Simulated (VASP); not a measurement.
# Tl (I4/mmm) in VASP: single point with PBEsol

Aim: the single point of Tl with PBEsol.

Everything below comes from runs of VASP 6.6.1. Logs are shortened: lines on timing, memory, paths and dates and some standing lists are left out, and cuts for length are marked.

## (1) The cell of the first run

The structure is tetragonal, space group I4/mmm (No. 139). Conventional cell: a = 4.852 Å, b = 4.852 Å, c = 9.302 Å, α = 90.00°, β = 90.00°, γ = 90.00°.

## (2) Single point, PBEsol

The input, INCAR:

```
SYSTEM = Tl
ALGO = Normal
EDIFF = 1E-6
ENCUT = 500
GGA = PS
GGA_COMPAT = .False.
ISIF = 2
ISMEAR = -1
LASPH = .True.
LCHARG = .False.
LREAL = .False.
LWAVE = .False.
NBANDS = 12
NELM = 120
PREC = Accurate
SIGMA = 0.05
```

The input, KPOINTS:

```
k-points
0
Gamma
  7 7 7
  0 0 0
```

The input, POSCAR:

```
Tl
1.0
   -2.4260910000      2.4260910000      4.6511090000
    2.4260910000     -2.4260910000      4.6511090000
    2.4260910000      2.4260910000     -4.6511090000
Tl
1
Direct
    0.0000000000      0.0000000000      0.0000000000
```

Potentials or basis: VASP PAW PBE potentials, release 64 (Tl_d).

Started as:

```bash
$ cat potpaw_PBE.64/Tl_d/POTCAR > POTCAR
$ mpirun -np 1 vasp_std > vasp.out
```

OUTCAR:

```text
SYSTEM = Tl
   EDIFF = 1E-6
   ENCUT = 500
   GGA = PS
   ISIF = 2
   ISMEAR = -1
   LASPH = .True.
   LREAL = .False.
   NELM = 120
   PREC = Accurate

 ion  position               nearest neighbor table
   1  0.000  0.000  0.000-

  LATTYP: Found a body centered tetragonal cell.
 ALAT       =     4.8521820000
 C/A-ratio  =     1.9171205862

  Lattice vectors:

 A1 = (  -2.4260910000,   2.4260910000,   4.6511090000)
 A2 = (   2.4260910000,  -2.4260910000,   4.6511090000)
 A3 = (   2.4260910000,   2.4260910000,  -4.6511090000)

Analysis of symmetry for initial positions (statically):
=====================================================================
 Subroutine PRICEL returns:
 Original cell was already a primitive cell.

 Routine SETGRP: Setting up the symmetry group for a
 body centered tetragonal supercell.

 Subroutine GETGRP returns: Found 16 space group operations
 (whereof 16 operations were pure point group operations)
 out of a pool of 16 trial point group operations.

The static configuration has the point symmetry D_4h.

Analysis of symmetry for dynamics (positions and initial velocities):
=====================================================================
 Subroutine PRICEL returns:
 Original cell was already a primitive cell.

 Routine SETGRP: Setting up the symmetry group for a
 body centered tetragonal supercell.

 Subroutine GETGRP returns: Found 16 space group operations
 (whereof 16 operations were pure point group operations)
 out of a pool of 16 trial point group operations.

The dynamic configuration has the point symmetry D_4h.

 Subroutine INISYM returns: Found 16 space group operations
 (whereof 16 operations are pure point group operations),
 and found     1 'primitive' translations

----------------------------------------------------------------------------------------

                                     Primitive cell

  volume of cell :     109.5042

  direct lattice vectors                    reciprocal lattice vectors
    -2.426091000  2.426091000  4.651109000     0.000000000  0.206092846  0.107501243
     2.426091000 -2.426091000  4.651109000     0.206092846  0.000000000  0.107501243
     2.426091000  2.426091000 -4.651109000     0.206092846  0.206092846  0.000000000

  length of vectors
     5.779675597  5.779675597  5.779675597     0.232445216  0.232445216  0.291459299

  position of ions in fractional coordinates (direct lattice)
     0.000000000  0.000000000  0.000000000

  ion indices of the primitive-cell ions
   primitive index   ion index
                 1           1

----------------------------------------------------------------------------------------

 KPOINTS: k-points

Automatic generation of k-mesh.
 Grid dimensions read from file:
 generate k-points for:    7    7    7

 Generating k-lattice:

  Cartesian coordinates                     Fractional coordinates (reciprocal lattice)
     0.000000000  0.029441835  0.015357320     0.142857143  0.000000000  0.000000000
     0.029441835  0.000000000  0.015357320     0.000000000  0.142857143  0.000000000
     0.029441835  0.029441835  0.000000000     0.000000000  0.000000000  0.142857143

  Length of vectors
     0.033206459  0.033206459  0.041637043

  Shift w.r.t. Gamma in fractional coordinates (k-lattice)
     0.000000000  0.000000000  0.000000000

 Subroutine IBZKPT returns following result:
 ===========================================

 Found     40 irreducible k-points:

 Following reciprocal coordinates:
            Coordinates               Weight
  0.000000  0.000000  0.000000      1.000000
  0.142857  0.000000 -0.000000      8.000000
  0.285714  0.000000 -0.000000      8.000000
  0.428571  0.000000 -0.000000      8.000000
  0.142857  0.142857 -0.000000      8.000000
  0.285714  0.142857 -0.000000     16.000000
[... 16 lines left out ...]
 -0.142857  0.285714  0.142857      8.000000
 -0.428571  0.428571  0.142857      8.000000
 [... further k-points ...]
   k-points           NKPTS =     40   k-points in BZ     NKDIM =     40   number of bands    NBANDS=     12
   number of dos      NEDOS =    301   number of ions     NIONS =      1
   total plane-waves  NPLWV =  74088
   dimension x,y,z NGX =    42 NGY =   42 NGZ =   42
   dimension x,y,z NGXF=    84 NGYF=   84 NGZF=   84
   ions per type =               1
   NGX,Y,Z   is equivalent  to a cutoff of  12.08, 12.08, 12.08 a.u.
   NGXF,Y,Z  is equivalent  to a cutoff of  24.16, 24.16, 24.16 a.u.
 SYSTEM =  Tl
   PREC   = accura    normal or accurate (medium, high low for compatibility)
   ISTART =      0    job   : 0-new  1-cont  2-samecut
   ICHARG =      2    charge: 1-file 2-atom 10-const
   ISPIN  =      1    spin polarized calculation?
   LNONCOLLINEAR =      F non collinear calculations
   LSORBIT =      F    spin-orbit coupling
   LASPH  =      T    aspherical Exc in radial PAW
   ENCUT  =  500.0 eV  36.75 Ry    6.06 a.u.  10.54 10.54 10.54*2*pi/ulx,y,z
   NELM   =    120;   NELMIN=  2; NELMDL= -5     # of ELM steps
   EDIFF  = 0.1E-05   stopping-criterion for ELM
   LREAL  =      F    real-space projection
   EDIFFG = 0.1E-04   stopping-criterion for IOM
   NSW    =      0    number of steps for IOM
   IBRION =     -1    ionic relax: 0-MD 1-quasi-New 2-CG
   NFREE  =      0    steps in history (QN), initial steepest desc. (CG)
   ISIF   =      2    stress and relaxation
   ISYM   =      2    0-nonsym 1-usesym 2-fastsym
   POTIM  = 0.5000    time-step for ionic-motion
   TEBEG  =    0.0;   TEEND  =   0.0 temperature during run
   PSTRESS=    0.0 pullay stress
   NELECT =      13.0000    total number of electrons
   NUPDOWN=      -1.0000    fix difference up-down
   EMIN   =  10.00;   EMAX   =-10.00  energy-range for DOS
   EFERMI =   0.00;   METHOD = LEGACY
   ISMEAR =    -1;   SIGMA  =   0.05  broadening in eV -4-tet -1-fermi 0-gaus
   EFERMI_NEDOS =   21; number of points for ismear=-14 and -15
   IALGO  =     38    algorithm
   IMIX   =      4    mixing-type and parameters
     AMIX     =   0.40;   BMIX     =  1.00
     AMIX_MAG =   1.60;   BMIX_MAG =  1.00
  volume/ion in A,a.u.               =     109.50       738.97
  Fermi-wavevector in a.u.,A,eV,Ry     =   0.804598  1.520470  8.808116  0.647378
  Thomas-Fermi vector in A             =   1.912685
   LORBIT       =      0    0 simple, 1 ext, 2 COOP (PROOUT), +10 PAW based schemes
   GGA     = PS    functional components
   LHFCALC =     F    Hartree Fock is set to
   AEXX    =    0.0000 exact exchange contribution
   IVDW    =     0    specifies the selected vdW correction
   LEPSILON=     F    determine dielectric tensor
   LRPA    =     F    only Hartree local field effects (RPA)
 non-spin polarized calculation
  energy-cutoff  :      500.00
  volume of cell :      109.50
 maximum number of plane-waves:      2802
 NGX is ok and might be reduce to    42
   NGX = 21   NGY = 21   NGZ = 21

 number of electron      13.0000000 magnetization

 Free energy of the ion-electron system (eV)
  ---------------------------------------------------
  ext. energy  EPLUGINS =         0.00000000
  ---------------------------------------------------
  free energy    TOTEN  =        -1.07298566 eV

  energy without entropy =       -1.04871049  energy(sigma->0) =       -1.06084807

 E-fermi :  -0.4122     XC(G=0):  -5.2127

 val. band max:       -0.4123779527   @ k =  -0.2857  -0.4286   0.1429
 cond. band min:      -0.4037322703   @ k =  -0.4286   0.4286   0.0000
 fundamental gap:      0.0086456824
 Fermi energy:        -0.4121644195

 k-point     1 :       0.0000    0.0000    0.0000
  band No.  band energies     occupation
      1     -12.7618      2.00000
      2     -12.7454      2.00000
      3     -12.7454      2.00000
      4     -12.7361      2.00000
      5     -12.7135      2.00000
      6      -7.1367      2.00000
      7       1.3947      0.00000
      8       2.0289      0.00000
      9       2.0289      0.00000
     10       2.1688      0.00000
     11       5.8606      0.00000
     12       6.0129      0.00000

 k-point     2 :       0.1429    0.0000   -0.0000
  band No.  band energies     occupation
      1     -12.7607      2.00000
      2     -12.7463      2.00000
      3     -12.7451      2.00000
      4     -12.7331      2.00000
      5     -12.7145      2.00000
      6      -7.0748      2.00000
      7       0.7708      0.00000
      8       1.4066      0.00000
      9       2.0546      0.00000
     10       3.1126      0.00000
     11       5.3725      0.00000
     12       5.8942      0.00000

 k-point     3 :       0.2857    0.0000   -0.0000
  band No.  band energies     occupation
      1     -12.7590      2.00000
      2     -12.7482      2.00000
      3     -12.7442      2.00000
      4     -12.7257      2.00000
      5     -12.7167      2.00000
      6      -6.9248      2.00000
      7      -0.2346      0.05577
      8       1.1014      0.00000
      9       2.1189      0.00000
     10       3.4586      0.00000
     11       5.1160      0.00000
     12       6.1339      0.00000
[... 286 lines left out ...]
 k-point    23 :      -0.1429    0.2857    0.1429
  band No.  band energies     occupation
      1     -12.7580      2.00000
      2     -12.7500      2.00000
      3     -12.7438      2.00000
      4     -12.7193      2.00000
      5     -12.7185      2.00000
      6      -6.8102      2.00000
      7      -0.6904      1.99237
      8       0.7610      0.00000
      9       2.2197      0.00000
     10       3.8566      0.00000
     11       5.1251      0.00000
     12       6.0372      0.00000

 k-point    24 :      -0.4286    0.4286    0.1429
  band No.  band energies     occupation
      1     -12.7528      2.00000
      2     -12.7502      2.00000
      3     -12.7459      2.00000
      4     -12.7224      2.00000
      5     -12.7111      2.00000
      6      -6.6256      2.00000
      7      -0.3989      0.86794
      8       0.4621      0.00000
      9       0.5030      0.00000
     10       3.9037      0.00000
     11       4.6526      0.00000
     12       6.7892      0.00000

 [... further k-points ...]

------------------------ aborting loop because EDIFF is reached ----------------------------------------

  FORCE on cell =-STRESS in cart. coord.  units (eV):
  Direction    XX          YY          ZZ          XY          YZ          ZX
  --------------------------------------------------------------------------------------
  -------------------------------------------------------------------------------------
  Total       -1.2308419     -1.2308419     -0.8577675      0.0000000     -0.0000000      0.0000000
  in kB      -18.0086922    -18.0086922    -12.5501665      0.0000000     -0.0000000      0.0000000
  external PRESSURE =     -16.1891836 kB  Pullay stress =       0.0000000 kB

 VOLUME and BASIS-vectors are now :
 -----------------------------------------------------------------------------
  energy-cutoff  :      500.00
  volume of cell :      109.50
      direct lattice vectors                 reciprocal lattice vectors
    -2.426091000  2.426091000  4.651109000     0.000000000  0.206092846  0.107501243
     2.426091000 -2.426091000  4.651109000     0.206092846  0.000000000  0.107501243
     2.426091000  2.426091000 -4.651109000     0.206092846  0.206092846  0.000000000

 POSITION                                       TOTAL-FORCE (eV/Angst)
 -----------------------------------------------------------------------------------
      0.00000      0.00000      0.00000        -0.000000      0.000000      0.000000
 -----------------------------------------------------------------------------------
    total drift:                               -0.000000      0.000000     -0.000000

  FREE ENERGIE OF THE ION-ELECTRON SYSTEM (eV)
  ---------------------------------------------------
  free  energy   TOTEN  =        -1.0729856614 eV

  energy  without entropy=       -1.0487104876  energy(sigma->0) =       -1.06084807
```

Run time: 25 s. Hardware: 1 thread of Intel Xeon Platinum 8375C at 2.90GHz (Ice Lake), shared host; peak memory 0.27 GiB.

Results:

- Free energy: -1.0730 eV
- Pressure: -1.6 GPa
- Band gap on the k mesh: zero (an odd number of electrons rules out a gap without spin polarisation)

Caveat: the PAW data sets were made with another functional, which shifts forces and pressure a little; spin-orbit coupling is left out, which moves the levels of the heavy elements.
